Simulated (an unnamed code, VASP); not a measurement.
## AlN: VASP beside the unnamed code

The input INCAR:

```
ALGO = Normal ; DIPOL = 0.5 0.5 0.500
EDIFF = 1E-6 ; ENCUT = 520
GGA = PE ; GGA_COMPAT = F
IDIPOL = 3 ; ISIF = 2
ISMEAR = 0 ; LASPH = T
LCHARG = F ; LDIPOL = T
LREAL = F ; LWAVE = F
NBANDS = 11 ; NELM = 120
NELMDL = -8 ; PREC = Accurate
SIGMA = 0.02
```

Contents of KPOINTS:

```
k-points
0
Gamma
  9 9 1
```

The input POSCAR:

```
AlN
1.0
    3.0820000000      0.0000000000      0.0000000000
   -1.5410000000      2.6690902944      0.0000000000
    0.0000000000      0.0000000000     28.0000000000
Al N
1 1
Direct
    0.3333333333      0.6666666667      0.5178571429
    0.6666666667      0.3333333333      0.4821428571
```

Input for the unnamed code:

```yaml
crystal:
  lattice:
    - [3.082, 0.0, 0.0]
    - [-1.541, 2.6690902944, 0.0]
    - [0.0, 0.0, 28.0]
  atoms:
    - { symbol: Al, position: [0.3333333333, 0.6666666667, 0.5178571429] }
    - { symbol: "N", position: [0.6666666667, 0.3333333333, 0.4821428571] }
  periodic: [true, true, false]
basis:
  ecutwfc: 420
kpoints:
  mp_grid: { grid: [9, 9, 1] }
hamiltonian:
  xc: pbe
  pseudopotentials: { kind: paw, paw: { folder: soft_1 } }
scf:
  occupations: { method: gaussian, width: 0.02 }
output:
  forces: true
  stress: true
  eigenvalues: true
```

Alike in both runs: task single point; functional PBE; k mesh 9 × 9 × 1; occupations gaussian, width 0.02 eV; no spin polarisation.

|  | VASP | unnamed code |
| --- | --- | --- |
| version | VASP 6.6.1 | unnamed code |
| potentials or method | VASP PAW PBE potentials, release 64 (Al, N), cutoff 520 eV | scalar-relativistic, plane waves, PAW |
| valence electrons in the cell | 8 | 8 |

|  | VASP | unnamed code | unnamed code less VASP |
| --- | --- | --- | --- |
| gap on the k mesh at the Fermi level (eV) | none | none | - |
| rms of the force components (eV/Å) | 3.187 | 3.195 | +0.0079 |

Atom by atom the forces differ by 0.008 eV/Å (rms over components). A gap of «none» marks a metal or a gap that the smearing closes.

Run times:

|  | VASP | unnamed code |
| --- | --- | --- |
| wall time | not given | 6.1 s |
| run on | 1 core | 1 thread |
| processor | Intel Xeon Platinum 8375C (Ice Lake) | Arm Neoverse V2 |
| launch command | `mpirun -np 1 vasp_std > vasp.out` | `dft run input.yaml --threads 1 --pin off --max-ram 3072MiB --backend cpu --events-out ev --progress --plain --runs-dir out` |

Each run was timed once on a host shared with other jobs, which can slow it. A run may also have computed things that aren't shown. The unnamed code was a development build. These times show the scale of the cost.
